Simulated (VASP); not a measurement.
Set up this calculation in VASP 6.6.1, as the native input.

| Property | Result |
| --- | --- |
| Task | single point |
| Functional | PBE |
| Dispersion | D3(BJ) |
| Potentials or basis | VASP PAW PBE potentials, release 64 (Al, N) |
| Cutoff | 520 eV |
| k mesh | 9 × 9 × 1 |
| Occupations | gaussian, width 0.05 eV |
| Spin | no spin polarisation |
| Dipole correction | yes |
| Further INCAR settings | ALGO = Normal; EDIFF = 1e-06; NBANDS = 16; NELMDL = -8 |

The structure of AlN lies in POSCAR:

```
AlN
1.0
    3.1210850423      0.0000000000      0.0000000000
   -1.5605425212      2.7029389340      0.0000000000
    0.0000000000      0.0000000000     17.5000000000
Al N
2 2
Direct
    0.3333333333      0.6666666667      0.2571428571
    0.3333333333      0.8333333333      0.4742857143
    0.6666666667      0.3333333333      0.2571428571
    0.6666666667      0.5000000000      0.4742857143
```

This cell differs from its parent crystal: layers slid over each other.

One way to write it, as run:

INCAR

```
SYSTEM = AlN
  PREC = Accurate
  ENCUT = 520
  EDIFF = 1E-6
  ISMEAR = 0
  SIGMA = 0.05
  LREAL = .False.
  LASPH = .True.
  NELM = 120
  ALGO = Normal
  ISIF = 2
  LWAVE = .False.
  LCHARG = .True.
  LDIPOL = .True.
  IDIPOL = 3
  DIPOL = 0.5 0.5 0.366
  GGA = PE
  IVDW = 12
  LELF = .True.
  LVHAR = .True.
  LVACPOTAV = .True.
  NBANDS = 16
  GGA_COMPAT = .False.
  NELMDL = -8
```

KPOINTS

```
Automatic mesh
0
Gamma
  9 9 1
  0 0 0
```

Potentials or basis: VASP PAW PBE potentials, release 64 (Al, N).

Launch:

```bash
$ cat potpaw_PBE.64/Al/POTCAR potpaw_PBE.64/N/POTCAR > POTCAR
$ mpirun -np 1 vasp_std > vasp.out
```

It gave:

```json
{
  "Largest force": "0.066 eV/Å",
  "Band gap on the k mesh": "2.33 eV (least direct gap 3.21 eV)",
  "Dispersion energy per atom": "-0.128 eV"
}
```

Caveat: the cell differs from its parent crystal (layers slid over each other).

It took 56 s on 1 thread of Intel Xeon 8481C, with other jobs on the host, peak memory 0.29 GiB.
